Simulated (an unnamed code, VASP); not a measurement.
One calculation of NaCl, two programs

File POSCAR:

```
NaCl
1.0
    4.7210552162      0.0000000000      0.0000000000
   -2.3605276081      4.0885537499      0.0000000000
    0.0000000000      0.0000000000      5.5697676198
Na Cl
2 2
Direct
    0.3333333333      0.6666666667      0.2500000000
    0.6666666667      0.3333333333      0.7500000000
    0.6666666667      0.3333333333      0.2500000000
    0.3333333333      0.6666666667      0.7500000000
```

The input INCAR.step1:

```
ALGO = Normal
EDIFF = 1E-4
ENCUT = 520
GGA = PE
ISMEAR = 0
LASPH = T
LCHARG = F
LREAL = F
LWAVE = T
NBANDS = 22
NELM = 100
PREC = Accurate
SIGMA = 0.01
```

INCAR.step2

```
ALGO = Normal
EDIFF = 1E-6
ENCUT = 520
ISIF = 2
ISMEAR = 0
ISTART = 1
LASPH = T
LCHARG = F
LMIXTAU = T
LREAL = F
LWAVE = F
METAGGA = R2SCAN
NBANDS = 22
NELM = 100
PREC = Accurate
SIGMA = 0.01
```

The input KPOINTS:

```
k-points
0
Gamma
  6 6 4
```

Input for the unnamed code:

```yaml
crystal:
  lattice:
    - [4.7210552162, 0.0, 0.0]
    - [-2.3605276081, 4.0885537499, 0.0]
    - [0.0, 0.0, 5.5697676198]
  atoms:
    - { symbol: Na, position: [0.3333333333, 0.6666666667, 0.25] }
    - { symbol: Na, position: [0.6666666667, 0.3333333333, 0.75] }
    - { symbol: Cl, position: [0.6666666667, 0.3333333333, 0.25] }
    - { symbol: Cl, position: [0.3333333333, 0.6666666667, 0.75] }
kpoints:
  mp_grid: { grid: [6, 6, 4] }
hamiltonian:
  xc: r2scan
scf:
  occupations: { method: fixed }
  n_extra_bands: 5
output:
  forces: true
  stress: true
  eigenvalues: true
```

Alike in both runs: task single point; functional r2SCAN; k mesh 6 × 6 × 4; no spin polarisation.

|  | VASP | unnamed code |
| --- | --- | --- |
| version | VASP 6.6.1 | unnamed code |
| potentials or method | VASP PAW PBE potentials, release 64 (Na_pv, Cl) | plane waves, PAW |
| plane-wave cutoff (eV) | 520 | 500 |
| occupations | gaussian, width 0.01 eV | fixed |
| valence electrons in the cell | 28 | 32 |

```csv
,VASP,unnamed code,unnamed code less VASP
gap on the k mesh at the Fermi level (eV),5.47,5.46,-0.013
pressure (GPa),-0.2,0.0,+0.20
```

VASP's potentials were made for PBE, not for r2SCAN. VASP's potentials hold 28 valence electrons a cell and the unnamed code's 32, so a difference there can come from the potentials and not from the codes.

Run times:

|  | unnamed code | VASP |
| --- | --- | --- |
| wall time | 3.9 s | not given |
| run on | 2 threads | 1 core |
| processor | Arm Neoverse V1 | Intel Xeon 8259CL |
| launch command | `dft run input.yaml --threads 2 --pin off --max-ram 2764MiB --backend cpu --events-out ev --progress --plain --runs-dir out` | `mpirun -np 1 vasp_std > vasp.out` |

Each run was timed once on a host shared with other jobs, which can slow it. A run may also have computed things that aren't shown. The unnamed code was a development build. These times show the scale of the cost.
